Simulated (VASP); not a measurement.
**Mn3PdN: single point with LDA+U**

Mn3PdN:

```
Mn Pd N
1.0
     3.97900    0.00000    0.00000
     0.00000    3.97900    0.00000
     0.00000    0.00000    3.97900
Mn Pd N
3 1 1
Direct
  0.00000 0.50000 0.50000
  0.50000 0.00000 0.50000
  0.50000 0.50000 0.00000
  0.00000 0.00000 0.00000
  0.50000 0.50000 0.50000
```

```yaml
Program: VASP 6.6.1
Task: single point
Functional: LDA
Potentials_or_basis: VASP PAW LDA potentials, release 64 (Mn_pv, Pd, N)
Cutoff: 600 eV
k_mesh: 5 × 5 × 5
Occupations: fermi-dirac, width 0.15 eV
Spin: collinear spin, ferromagnetic start
Starting_moments: "[5.2, 5.2, 5.2, 0.0, 0.0] μB"
Hubbard_terms: Mn d U = 1.0 eV
```

```
Pressure                                              : -13.4 GPa
Net moment                                            : 10.44 μB per cell
Site moments                                          : Mn +3.32; Pd +0.28; N -0.09 μB
Valence electrons inside the program's atomic spheres : Mn 11.64; Pd 9.47; N 3.70
```

Levels at points of the mesh, in eV from the Fermi level:
Spin up:
```tsv
k point	band 31	band 32	band 33	band 34	band 35	band 36
(0.00, 0.00, 0.00)	-0.52	-0.52	-0.52	1.82	4.56	4.56
```
Spin down:
| k point | band 19 | band 20 | band 21 | band 22 | band 23 | band 24 | band 25 | band 26 |
| --- | --- | --- | --- | --- | --- | --- | --- | --- |
| (0.00, 0.00, 0.00) | -3.12 | -0.21 | -0.21 | -0.21 | 1.11 | 1.11 | 1.65 | 1.65 |

Eigenvalues of the final occupation matrices:
```
    site  spin  trace               eigenvalues
site 1 d     1   4.19  0.68 0.87 0.88 0.88 0.90
site 1 d     2   0.88  0.06 0.17 0.17 0.21 0.27
site 2 d     1   4.19  0.68 0.87 0.88 0.88 0.90
site 2 d     2   0.88  0.06 0.17 0.17 0.21 0.27
site 3 d     1   4.19  0.68 0.87 0.88 0.88 0.90
site 3 d     2   0.88  0.06 0.17 0.17 0.21 0.27
```

It took 48 s on 1 thread of Intel Xeon 8481C (shared host), peak memory 0.19 GiB.

Caveat: the cell stands under tension; the run started ferromagnetic, and an antiferromagnetic order may lie lower in energy. The state reached can hang on the start; a lower one may exist.
